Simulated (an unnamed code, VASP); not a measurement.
One calculation of BeZn7O8, two programs

```
Be Zn O
1.0
     3.15433   -0.01495    5.11888
     3.15433    0.01495   -5.11888
    -3.15433    5.47728   -0.01614
Be Zn O
1 7 8
Direct
  0.16834 0.16299 0.33132
  0.16460 0.16372 0.83601
  0.66537 0.66696 0.33234
  0.67230 0.67142 0.83601
  0.09202 0.58681 0.17389
  0.58708 0.08187 0.17389
  0.09252 0.56829 0.66082
  0.56963 0.08954 0.65917
  0.33017 0.99681 0.32698
  0.85521 0.47904 0.33425
  0.35466 0.96983 0.83579
  0.86596 0.48113 0.83579
  0.26183 0.36951 0.18501
  0.26954 0.36110 0.63064
  0.81550 0.92318 0.18501
  0.76326 0.89981 0.66307
```

Alike in both runs: functional PBEsol; k mesh 4 × 4 × 4; occupations gaussian, width 0.1 eV; no spin polarisation.

The unnamed code relaxed the structure, and its values are those at the end. VASP's run is a single point on that final structure, the one shown.

|  | VASP | unnamed code |
| --- | --- | --- |
| version | VASP 6.6.1 | unnamed code |
| potentials or method | VASP PAW PBE potentials, release 64 (Be, Zn, O) | scalar-relativistic, plane waves, PAW |
| plane-wave cutoff (eV) | 520 | 420 |
| valence electrons in the cell | 134 | 134 |

```tsv
	VASP	unnamed code	unnamed code less VASP
gap on the k mesh at the Fermi level (eV)	1.07	1.08	+0.010
least direct gap on the mesh (eV)	1.07	1.08	+0.010
pressure (GPa)	0.9	0.0	-0.91
rms of the force components (eV/Å)	0.012	0.003	-0.0090
```

VASP's potentials were made for PBE, not for PBEsol, and the unnamed code warns of the same on its side.

Run times:

- unnamed code: 40 s of wall time on 8 threads of an AMD EPYC 7R43 (Zen 3), started by `dft run input.yaml --threads 8 --pin off --max-ram 24576MiB --backend cpu --events-out ev --progress --plain --runs-dir out`.

Each run was timed once on a host shared with other jobs, which can slow it. The unnamed code's time covers its whole relaxation, of 7 steps. The unnamed code was a development build.
